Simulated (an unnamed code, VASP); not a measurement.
# Ga2S in VASP and in the unnamed code

```xyz
6
Lattice="-3.2558 1.8802 -0.0084 0.0023 -0.0110 -4.9838 -3.2074 -5.5538 -0.0261" Properties=species:S:1:pos:R:3 pbc="T T T"
Ga   -4.2904   -3.6755   -1.5830
Ga   -4.3151    0.0405   -1.5746
Ga   -2.1462   -3.7261   -3.4442
Ga   -2.1696   -0.0080   -3.4352
S    -6.4611   -3.6846   -5.0181
S    -3.2320   -1.8368   -0.0174
```

Change from the starting cell: cell x2, atoms moved at random (sigma 0.15 Å) and cell strained at random (1.5 %), then relaxed without symmetry.

Alike in both runs: functional PBE; k mesh 6 × 4 × 4; occupations gaussian, width 0.2 eV; no spin polarisation.

The unnamed code relaxed the structure, and its values are those at the end. VASP's run is a single point on that final structure, the one shown.

|  | VASP | unnamed code |
| --- | --- | --- |
| version | VASP 6.6.1 | unnamed code |
| potentials or method | VASP PAW PBE potentials, release 64 (Ga_d, S) | scalar-relativistic, plane waves, PAW |
| plane-wave cutoff (eV) | 520 | 420 |
| valence electrons in the cell | 64 | 64 |

```csv
,VASP,unnamed code,unnamed code less VASP
gap on the k mesh at the Fermi level (eV),none,none,-
pressure (GPa),0.1,0.0,-0.08
rms of the force components (eV/Å),0.002,0.003,+0.0014
```

A gap of «none» marks a metal or a gap that the smearing closes. The functional is the same, so the differences come from potentials, cutoffs and numerics.

Run times:

- unnamed code: 96 s of wall time on 1 thread of an Intel Xeon 6975P-C (Granite Rapids), started by `dft run input.yaml --threads 1 --pin off --max-ram 2560MiB --backend cpu --events-out ev --progress --plain --runs-dir out`.

Each time is that of a single run on a host shared with other jobs, which can slow it. The unnamed code's time covers its whole relaxation, of 8 steps. The unnamed code was a development build. These times show the scale of the cost.
